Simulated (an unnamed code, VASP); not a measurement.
**One calculation of CaO, two programs**

The input POSCAR:

```
CaO
1.0
    0.0252122137      2.3987868261      2.3987868261
    2.3987868261      0.0252122137      2.3987868261
    2.3987868261      2.3987868261      0.0252122137
Ca O
1 1
Direct
    0.0000000000      0.0000000000      0.0000000000
    0.5000000000      0.5000000000      0.5000000000
```

The input INCAR.step1:

```
SYSTEM = CaO
ALGO = Normal ; EDIFF = 1E-5
ENCUT = 520 ; GGA = PE
ISIF = 2 ; ISMEAR = 0
LASPH = .TRUE. ; LCHARG = .FALSE.
LREAL = .FALSE. ; LWAVE = .TRUE.
NBANDS = 15 ; NELM = 80
PREC = Accurate ; SIGMA = 0.01
```

The input INCAR.step2:

```
SYSTEM = CaO
ALGO = Normal ; EDIFF = 1E-6
ENCUT = 520 ; GGA = PE
HFSCREEN = 0.2079 ; ISIF = 2
ISMEAR = 0 ; ISTART = 1
LASPH = .TRUE. ; LCHARG = .FALSE.
LHFCALC = .TRUE. ; LREAL = .FALSE.
LWAVE = .FALSE. ; NBANDS = 15
NELM = 80 ; PREC = Accurate
PRECFOCK = Normal ; SIGMA = 0.01
```

The input KPOINTS:

```
k-points
0
G
  6 6 6
  0 0 0
```

Input for the unnamed code:

```yaml
crystal:
  lattice:
    - [0.0252122137, 2.3987868261, 2.3987868261]
    - [2.3987868261, 0.0252122137, 2.3987868261]
    - [2.3987868261, 2.3987868261, 0.0252122137]
  atoms:
    - { symbol: Ca, position: [0.0, 0.0, 0.0] }
    - { symbol: O, position: [0.5, 0.5, 0.5] }
kpoints:
  mp_grid: { grid: [6, 6, 6] }
  band_path:
    path:
      - [0.0, 0.0, 0.0]
      - [0.5, 0.0, 0.5]
      - [0.625, 0.25, 0.625]
      - [0.375, 0.375, 0.75]
      - [0.5, 0.5, 0.5]
      - [0.5, 0.25, 0.75]
      - [0.0, 0.5, 0.5]
    npoints: 1
hamiltonian:
  xc: hse06
scf:
  occupations: { method: fixed }
  n_extra_bands: 4
output:
  forces: true
  stress: true
  eigenvalues: true
```

Change from the starting cell: epitaxial_111 strain -1.0%.

Alike in both runs: task single point; functional HSE06; k mesh 6 × 6 × 6; no spin polarisation.

|  | VASP | unnamed code |
| --- | --- | --- |
| version | VASP 6.6.1 | unnamed code |
| potentials or method | VASP PAW PBE potentials, release 64 (Ca_sv, O) | plane waves, PAW |
| plane-wave cutoff (eV) | 520 | 420 |
| occupations | gaussian, width 0.01 eV | fixed |
| valence electrons in the cell | 16 | 16 |

The unnamed code gave:

| Item | Value |
| --- | --- |
| gap on the k mesh at the Fermi level (eV) | 5.29 |
| pressure (GPa) | 1.9 |
| traceless stress, the component that is largest in VASP (GPa) | -0.88 |

Problem. Estimate VASP's values.

Solution. gap on the k mesh at the Fermi level (eV): 5.27; pressure (GPa): 2.7; traceless stress, the component that is largest in VASP (GPa): -0.88.

The unnamed code's warnings: stress exchange threshold loose, stress scf threshold loose.

Run times:

- unnamed code: 17 s of wall time on 1 NVIDIA H100 GPU, with 2 threads of an AMD EPYC 7R13 (Zen 3).

Each run was timed once on a host shared with other jobs, which can slow it. A run may also have computed things that aren't shown. The unnamed code was a development build.
